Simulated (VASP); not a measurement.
W, 4 atoms in the cell. The cell holds a slab with vacuum, 4 atoms: a = 2.867 Å, b = 2.867 Å, c = 28.681 Å, α = 90.00°, β = 90.00°, γ = 109.47°. 

| Item | Value |
| --- | --- |
| Program | VASP 6.6.1 |
| Task | single point |
| Functional | PBE |
| Potentials or basis | VASP PAW PBE potentials, release 64 (W_sv) |
| Cutoff | 400 eV |
| k mesh | 12 × 12 × 1 |
| Occupations | methfessel-paxton, width 0.1 eV |
| Spin | no spin polarisation |
| Dipole correction | yes |
| Further INCAR settings | ALGO = Normal; EDIFF = 1e-06; NBANDS = 36; NELMDL = -8 |

Potentials or basis: VASP PAW PBE potentials, release 64 (W_sv).

Launch:

```bash
$ cat potpaw_PBE.64/W_sv/POTCAR > POTCAR
$ mpirun -np 1 vasp_std > vasp.out
```

Hardware: 1 thread of Intel(R) Xeon(R) Processor (Emerald Rapids) (shared host).

Problem. How long does it take, and how much memory?

Solution. It took 8.8 min on 1 thread of Intel(R) Xeon(R) Processor (Emerald Rapids) (shared host), peak memory 0.35 GiB. Counts: scf iterations 30, k points 43.
